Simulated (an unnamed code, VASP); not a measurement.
## One calculation of KCl, two programs

```xyz
2
Lattice="0.0000 3.1465 3.1465 3.1465 0.0000 3.1465 3.1465 3.1465 0.0000" Properties=species:S:1:pos:R:3 pbc="T T T"
K     0.0000    0.0000    0.0000
Cl    3.1465    3.1465    3.1465
```

Alike in both runs: task relaxation of cell and atoms; functional PBEsol; k mesh 6 × 6 × 6; no spin polarisation.

|  | VASP | unnamed code |
| --- | --- | --- |
| version | VASP 6.6.1 | unnamed code |
| potentials or method | VASP PAW PBE potentials, release 64 (K_sv, Cl) | PAW with the unnamed code's default frozen-core files, scalar-relativistic |
| plane-wave cutoff (eV) | 600 | 420 |
| occupations | gaussian, width 0.01 eV | fixed |
| valence electrons in the cell | 16 | 16 |

VASP gave:

```
gap on the k mesh at the Fermi level, each at its own relaxed structure (eV)  : 5.08
relaxed volume (Å³/atom)                                                      : 30.56
relaxed length of the cell vector where the two differ most in proportion (Å) : 4.421
```

Task: Which values does the unnamed code return?

Result: gap on the k mesh at the Fermi level, each at its own relaxed structure (eV): 5.10; relaxed volume (Å³/atom): 30.41; relaxed length of the cell vector where the two differ most in proportion (Å): 4.414.

VASP's potentials were made for PBE, not for PBEsol. The unnamed code's warnings: end state compared, stability check not made.

Cost of the runs:

|  | VASP | unnamed code |
| --- | --- | --- |
| wall time | not given | 23 s |
| run on | 1 core | 1 thread |
| processor | virtual AMD Turin | Arm Neoverse V2 |
| launch command | `mpirun -np 1 vasp_std > vasp.out` | `dft run input.yaml --threads 1 --pin off --max-ram 2560MiB --backend cpu --events-out ev --progress --plain --runs-dir out` |

Each run was timed once on a shared host, so it is rough. The unnamed code's time covers its whole relaxation, of 5 steps. The unnamed code was a development build. These times show the scale of the cost.
